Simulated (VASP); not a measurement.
Wanted: the native input for a VASP 6.6.1 run.

* Task: relaxation of cell and atoms
* Functional: PBE
* Potentials or basis: VASP PAW PBE potentials, release 64 (Ti_sv, Ga_d, C)
* Cutoff: 600 eV
* k mesh: 8 × 8 × 8
* Occupations: gaussian, width 0.1 eV
* Spin: no spin polarisation
* Dipole correction: no
* Further INCAR settings: ALGO = Normal; EDIFF = 1e-06; IBRION = 2; EDIFFG = -0.01; NSW = 100; ISIF = 3

The structure of TiGa2C6 lies in POSCAR:

```
TiGa2C6
1.0
    0.0000000000      3.9356917208      3.9356917208
    3.9356917208      0.0000000000      3.9356917208
    3.9356917208      3.9356917208      0.0000000000
Ti Ga C
1 2 6
Direct
    0.0000000000      0.0000000000      0.0000000000
    0.2500000000      0.2500000000      0.2500000000
    0.7500000000      0.7500000000      0.7500000000
    0.5000000000      0.0000000000      0.0000000000
    0.0000000000      0.5000000000      0.5000000000
    0.0000000000      0.5000000000      0.0000000000
    0.5000000000      0.0000000000      0.5000000000
    0.0000000000      0.0000000000      0.5000000000
    0.5000000000      0.5000000000      0.0000000000
```

The cell was generated, and may not be a known phase.

The input as run:

INCAR

```
SYSTEM = TiGa2C6
PREC = Accurate
ENCUT = 600
EDIFF = 1E-6
ISMEAR = 0
SIGMA = 0.1
LREAL = .False.
LASPH = .True.
NELM = 80
ALGO = Normal
ISIF = 3
LWAVE = .False.
LCHARG = .False.
GGA = PE
IBRION = 2
NSW = 100
EDIFFG = -0.01
```

KPOINTS

```
Automatic mesh
0
Gamma
  8 8 8
  0 0 0
```

Potentials or basis: VASP PAW PBE potentials, release 64 (Ti_sv, Ga_d, C).

Launch:

```sh
$ cat potpaw_PBE.64/Ti_sv/POTCAR potpaw_PBE.64/Ga_d/POTCAR potpaw_PBE.64/C/POTCAR > POTCAR
$ mpirun -np 1 vasp_std > vasp.out
```

Results of the run:

The relaxed volume is 13.58 Å³/atom, the relaxed cell is a = 5.571 Å, b = 5.571 Å, c = 5.571 Å, α = 60.00°, β = 60.00°, γ = 60.00° and the space group after relaxing (to 0.1 Å) is Fm-3m (No. 225). The energy gained by relaxing is 0.0 meV/atom. The ionic steps are 2 and the pressure after relaxing is -0.1 GPa. The band gap on the k mesh is zero (bands 31 and 32 overlap by 1.55 eV).

Run time: 7.7 min on 1 thread of Intel(R) Xeon(R) Platinum 8259CL CPU @ 2.50GHz (Skylake/Cascade Lake), with other jobs on the host, peak memory 0.43 GiB.
